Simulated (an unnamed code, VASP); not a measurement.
# MgO in VASP and in the unnamed code

Contents of INCAR:

```
SYSTEM = MgO
ALGO = Normal
EDIFF = 1E-6
ENCUT = 840
GGA = PE
GGA_COMPAT = .False.
ISIF = 2
ISMEAR = 0
LASPH = .True.
LCHARG = .True.
LELF = .True.
LREAL = .False.
LVHAR = .True.
LWAVE = .False.
NBANDS = 15
NELM = 120
PREC = Accurate
SIGMA = 0.01
```

File KPOINTS:

```
k-points
0
Gamma
  8 8 8
  0 0 0
```

File POSCAR:

```
MgO
1.0
    0.0000000000      2.1362466030      2.1362466030
    2.1362466030      0.0000000000      2.1362466030
    2.1362466030      2.1362466030      0.0000000000
Mg O
1 1
Direct
    0.0000000000      0.0000000000      0.0000000000
    0.5000000000      0.5000000000      0.5000000000
```

Input for the unnamed code:

```yaml
crystal:
  lattice:
    - [0.0, 2.1362466029548437, 2.1362466029548437]
    - [2.1362466029548437, 0.0, 2.1362466029548437]
    - [2.1362466029548437, 2.1362466029548437, 0.0]
  atoms:
    - { symbol: Mg, position: [0.0, 0.0, 0.0] }
    - { symbol: O, position: [0.5, 0.5, 0.5] }
basis:
  ecutwfc: 500.0
kpoints:
  mp_grid:
    grid: [8, 8, 8]
hamiltonian:
  xc: pbe
  pseudopotentials:
    kind: paw
scf:
  occupations:
    method: fixed
output:
  stress: true
```

Alike in both runs: task single point; functional PBE; k mesh 8 × 8 × 8; no spin polarisation.

|  | VASP | unnamed code |
| --- | --- | --- |
| version | VASP 6.6.1 | unnamed code |
| potentials or method | VASP PAW PBE potentials, release 64 (Mg_sv, O), cutoff 840 eV | plane waves, PAW |
| occupations | gaussian, width 0.01 eV | fixed |
| valence electrons in the cell | 16 | 16 |

```csv
,VASP,unnamed code,unnamed code less VASP
pressure (GPa),-1.9,-1.9,+0.01
```
